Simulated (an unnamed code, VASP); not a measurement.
## Two plane-wave programs on Si3GeO8

```
CELL_PARAMETERS angstrom
5.36095 0.00000 0.00000
0.00000 5.36095 0.00000
0.00000 0.00000 7.61755
ATOMIC_POSITIONS crystal
Si 0.00000 0.00000 0.00000
Si 0.50000 0.00000 0.23953
Si 0.00000 0.50000 0.76047
Ge 0.50000 0.50000 0.50000
O 0.74946 0.00000 0.11922
O 0.24325 0.50000 0.63636
O 0.50000 0.24325 0.36364
O 0.00000 0.74946 0.88078
O 0.50000 0.75675 0.36364
O 0.00000 0.25054 0.88078
O 0.25054 0.00000 0.11922
O 0.75675 0.50000 0.63636
```

Alike in both runs: task single point; functional PBE; k mesh 4 × 4 × 2; occupations gaussian, width 0.1 eV; no spin polarisation.

```csv
,VASP,unnamed code
version,VASP 6.6.1,unnamed code
potentials or method,"VASP PAW PBE potentials, release 64 (Si, Ge_d, O_h)","scalar-relativistic, plane waves, PAW"
plane-wave cutoff (eV),1340,420
valence electrons in the cell,74,74
```

|  | VASP | unnamed code | unnamed code less VASP |
| --- | --- | --- | --- |
| gap on the k mesh at the Fermi level (eV) | 4.61 | 4.61 | -0.007 |
| least direct gap on the mesh (eV) | 4.63 | 4.63 | -0.007 |
| pressure (GPa) | -0.3 | 0.0 | +0.35 |
| rms of the force components (eV/Å) | 0.032 | 0.001 | -0.0308 |

Atom by atom the forces differ by 0.032 eV/Å (rms over components).

Cost of the runs:

|  | VASP | unnamed code |
| --- | --- | --- |
| wall time | not given | 0.96 s |
| run on | 1 core | 4 threads |
| processor | Intel Xeon Platinum 8259CL (Skylake/Cascade Lake) | AMD EPYC 9R45 (Zen 5) |
| launch command | `mpirun -np 1 vasp_std > vasp.out` | `dft run input.yaml --threads 4 --pin off --max-ram 8192MiB --backend cpu --events-out ev --progress --plain --runs-dir out` |

Each time is that of a single run on a shared host, so it is rough. A time includes anything else that the run computed. The unnamed code was a development build. These times show the scale of the cost.
